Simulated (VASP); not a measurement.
Wanted: the native input for a VASP 6.6.1 run.

```yaml
Task: single point
Functional: LDA
Potentials_or_basis: VASP PAW LDA potentials, release 64 (Al, O)
Cutoff: 520 eV
k_mesh: 3 × 3 × 1
Occupations: gaussian, width 0.01 eV
Spin: no spin polarisation
Dipole_correction: no
Further_INCAR_settings: ALGO = Normal; EDIFF = 1e-06; NBANDS = 20
```

The structure of Al2O3 lies in POSCAR:

```
Al2O3
1.0
    2.8632738381     -0.0003345334     -0.0010597357
   -1.4319261693      2.4875626014      0.0008719222
   -0.0034299266      0.0012784919      9.2967562436
Al O
2 3
Direct
    0.0175370915      0.0203404734      0.1496127494
    0.0016825428     -0.0064431699      0.8493541580
    0.3507265720      0.6894271221      0.2192447916
    0.6656955696      0.3434896004      0.0003813522
    0.3358879400      0.6635843715      0.7795810149
```

One way to write it, as run:

INCAR

```
PREC = Accurate
ENCUT = 520
EDIFF = 1E-6
ISMEAR = 0
SIGMA = 0.01
LREAL = F
LASPH = T
NELM = 80
ALGO = Normal
ISIF = 2
LWAVE = F
LCHARG = F
GGA = CA
NBANDS = 20
```

KPOINTS

```
Automatic mesh
0
Gamma
  3 3 1
```

Potentials or basis: VASP PAW LDA potentials, release 64 (Al, O).

Launch:

```console
$ cat potpaw_LDA.64/Al/POTCAR potpaw_LDA.64/O/POTCAR > POTCAR
$ mpirun -np 1 vasp_std > vasp.out
```

Results of the run:

| Property | Result |
| --- | --- |
| Pressure | -2.6 GPa |
| Largest force | 0.501 eV/Å |
| Band gap on the k mesh | 4.97 eV, indirect (least direct gap 5.23 eV) |

Caveat: the k points lie up to 0.84 Å⁻¹ apart.

Wall time 4.5 s on 1 thread of Intel(R) Xeon(R) 6975P-C (Granite Rapids), with other jobs on the host, peak memory 0.15 GiB.
